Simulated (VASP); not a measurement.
A run of VASP 6.6.1 is set up as follows.

POSCAR

```
Sr
1.0
    0.0000000000      3.0336031300      3.0336031300
    3.0336031300      0.0000000000      3.0336031300
    3.0336031300      3.0336031300      0.0000000000
Sr
1
Direct
    0.0000000000      0.0000000000      0.0000000000
```

INCAR.step1

```
PREC = Accurate
ENCUT = 550
ISMEAR = 0
SIGMA = 0.1
LREAL = False
LASPH = True
NELM = 120
NBANDS = 11
GGA = PE
ALGO = Normal
EDIFF = 1E-5
LWAVE = True
LCHARG = False
GGA_COMPAT = False
```

Contents of INCAR.step2:

```
PREC = Accurate
ENCUT = 550
EDIFF = 1E-6
ISMEAR = 0
SIGMA = 0.1
LREAL = False
LASPH = True
NELM = 120
ALGO = Normal
ISIF = 2
LWAVE = False
LCHARG = False
METAGGA = R2SCAN
LMIXTAU = True
NBANDS = 11
ISTART = 1
GGA_COMPAT = False
```

File KPOINTS:

```
Automatic mesh
0
Gamma
  6 6 6
```

Potentials or basis: VASP PAW PBE potentials, release 64 (Sr_sv).

Launch:

```sh
$ cat potpaw_PBE.64/Sr_sv/POTCAR > POTCAR
$ cp INCAR.step1 INCAR
$ mpirun -np 1 vasp_std > vasp.out
$ cp INCAR.step2 INCAR
$ mpirun -np 1 vasp_std > vasp.out
```

(1) Estimate the pressure.

(2) Estimate the band gap on the k mesh.

## Answers

(1) 0.2 GPa.

(2) zero (bands 5 and 6 overlap by 0.05 eV).

Caveat: the PAW data sets were made with another functional, which shifts forces and pressure a little.

Time and hardware: the r2SCAN single point behind this took 46 s of wall time on one MPI rank of Intel Xeon (Emerald Rapids). The host was shared, so the time is rough.
